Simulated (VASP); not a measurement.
The system is InAs.

```xyz
2
Lattice="0.0000 3.0240 3.0240 3.0240 0.0000 3.0240 3.0240 3.0240 0.0000" Properties=species:S:1:pos:R:3 pbc="T T T"
In    0.0000    0.0000    0.0000
As    4.5360    4.5360    4.5360
```

Base run:

```yaml
Program: VASP 6.6.1
Functional: PBEsol
Potentials_or_basis: VASP PAW PBE potentials, release 64 (In_d, As)
Cutoff: 500 eV
k_mesh: 10 × 10 × 10
Occupations: fermi-dirac, width 0.08 eV
Spin: no spin polarisation
```

Its results: band gap on the k mesh zero (filled and empty bands touch); pressure 1.2 GPa.

Problem. The run is repeated on the same cell with these changes: functional from PBEsol to r2SCAN; cutoff from 500 eV to 550 eV. What comes out?

Solution. Band gap on the k mesh 0.25 eV; pressure 1.9 GPa.

Caveats: semilocal functionals underestimate gaps, and a narrow one can read as zero; the PAW data sets were made with another functional, which shifts forces and pressure a little; spin-orbit coupling is left out, which moves the levels of the heavy elements.

Wall time of the runs with 2 atoms in the input: PBEsol single point, 23 s; r2SCAN single point, 2.3 min. They ran on one MPI rank of Intel Xeon Platinum 8488C (Sapphire Rapids). The times give a sense of scale, and aren't a controlled comparison. The hosts were shared with other jobs, which can slow a run.
